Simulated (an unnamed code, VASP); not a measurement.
# Two plane-wave programs on Li2O

```
CELL_PARAMETERS angstrom
0.00000 2.30671 2.30671
2.30671 0.00000 2.30671
2.30671 2.30671 0.00000
ATOMIC_POSITIONS crystal
Li 0.25000 0.25000 0.25000
Li 0.75000 0.75000 0.75000
O 0.00000 0.00000 0.00000
```

Alike in both runs: task single point; functional PBEsol; k mesh 8 × 8 × 8; occupations gaussian, width 0.02 eV; no spin polarisation.

|  | VASP | unnamed code |
| --- | --- | --- |
| version | VASP 6.6.1 | unnamed code |
| potentials or method | VASP PAW PBE potentials, release 64 (Li_sv, O), cutoff 750 eV | scalar-relativistic, plane waves, PAW |
| valence electrons in the cell | 12 | 12 |

|  | VASP | unnamed code | unnamed code less VASP |
| --- | --- | --- | --- |
| gap on the k mesh at the Fermi level (eV) | 4.83 | 4.84 | +0.010 |
| least direct gap on the mesh (eV) | 5.18 | 5.18 | 0.000 |
| pressure (GPa) | -1.7 | -1.7 | -0.06 |

VASP's potentials were made for PBE, not for PBEsol. The functional is the same, so the differences come from potentials, cutoffs and numerics.
